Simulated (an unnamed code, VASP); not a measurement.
**Two plane-wave programs on AlNi3**

The input INCAR:

```
SYSTEM = AlNi3
PREC     = Accurate       ! precision mode
ENCUT    = 520            ! plane-wave cutoff, eV
EDIFF    = 1E-7           ! SCF threshold, eV
ISMEAR   = 0              ! smearing method
SIGMA    = 0.1            ! smearing width, eV
LREAL    = .FALSE.        ! projectors in reciprocal space
LASPH    = .TRUE.         ! aspherical terms in the spheres
NELM     = 150            ! most SCF steps
ALGO     = Normal         ! electronic algorithm
ISIF     = 2              ! what is computed and relaxed
LWAVE    = .FALSE.        ! write WAVECAR
LCHARG   = .FALSE.        ! write CHGCAR
ISPIN    = 2              ! spin polarisation
MAGMOM   = 0 0.3 0.3 0.3  ! initial moments
LORBIT   = 11             ! projections on sites
LMAXMIX  = 4              ! l up to which the mixer works
GGA      = PE             ! functional
NBANDS   = 28             ! bands
```

Contents of KPOINTS:

```
Automatic mesh
0
G
  12 12 12
  0 0 0
```

The input POSCAR:

```
AlNi3
1.0
    3.4938691055      0.0000000000      0.0000000000
    0.0000000000      3.4938691055      0.0000000000
    0.0000000000      0.0000000000      3.4938691055
Al Ni
1 3
Direct
    0.0000000000      0.0000000000      0.0000000000
    0.0000000000      0.5000000000      0.5000000000
    0.5000000000      0.0000000000      0.5000000000
    0.5000000000      0.5000000000      0.0000000000
```

Input for the unnamed code:

```yaml
crystal:
  lattice:
    - [3.4938691174, 0.0, 0.0]
    - [0.0, 3.4938691174, 0.0]
    - [0.0, 0.0, 3.4938691174]
  atoms:
    - { symbol: Al, position: [0.0, 0.0, 0.0] }
    - { symbol: Ni, position: [0.0, 0.5, 0.5], spin: 0.3 }
    - { symbol: Ni, position: [0.5, 0.0, 0.5], spin: 0.3 }
    - { symbol: Ni, position: [0.5, 0.5, 0.0], spin: 0.3 }
basis:
  ecutwfc: 420
kpoints:
  mp_grid: { grid: [12, 12, 12] }
hamiltonian:
  xc: pbe
scf:
  occupations: { method: gaussian, width: 0.1 }
output:
  forces: true
  stress: true
  eigenvalues: true
  populations: true
magnetization:
  spin_polarized: true
```

Alike in both runs: task single point; functional PBE; k mesh 12 × 12 × 12; occupations gaussian, width 0.1 eV; collinear spin.

```csv
,VASP,unnamed code
version,VASP 6.6.1,unnamed code
potentials or method,"VASP PAW PBE potentials, release 64 (Al, Ni)","scalar-relativistic, plane waves, PAW"
plane-wave cutoff (eV),520,420
valence electrons in the cell,33,57
```

VASP gave:

```
gap on the k mesh at the Fermi level (eV)                     : none
pressure (GPa)                                                : 12.9
net moment per atom (μB)                                      : 0.17
size of the moment on the site where the two differ most (μB) : 0.24
```

**Question.** Estimate the unnamed code's values.

**Answer.** gap on the k mesh at the Fermi level (eV): none; pressure (GPa): 13.0; net moment per atom (μB): 0.18; size of the moment on the site where the two differ most (μB): 0.26.

Site moments also hang on the region over which each program counts them. A gap of «none» marks a metal or a gap that the smearing closes. The functional is the same, so the differences come from potentials, cutoffs and numerics. VASP's potentials hold 33 valence electrons a cell and the unnamed code's 57, so a difference there can come from the potentials and not from the codes.

Run times:

|  | unnamed code | VASP |
| --- | --- | --- |
| wall time | 15 s | not given |
| run on | 1 thread | 1 core |
| processor | Intel Xeon Platinum 8375C (Ice Lake) | Intel Xeon 8259CL |
| launch command | `dft run input.yaml --threads 1 --pin off --max-ram 2560MiB --backend cpu --events-out ev --progress --plain --runs-dir out` | `mpirun -np 1 vasp_std > vasp.out` |

Each run was timed once on a host shared with other jobs, which can slow it. A time includes anything else that the run computed. The unnamed code was a development build. These times show the scale of the cost.
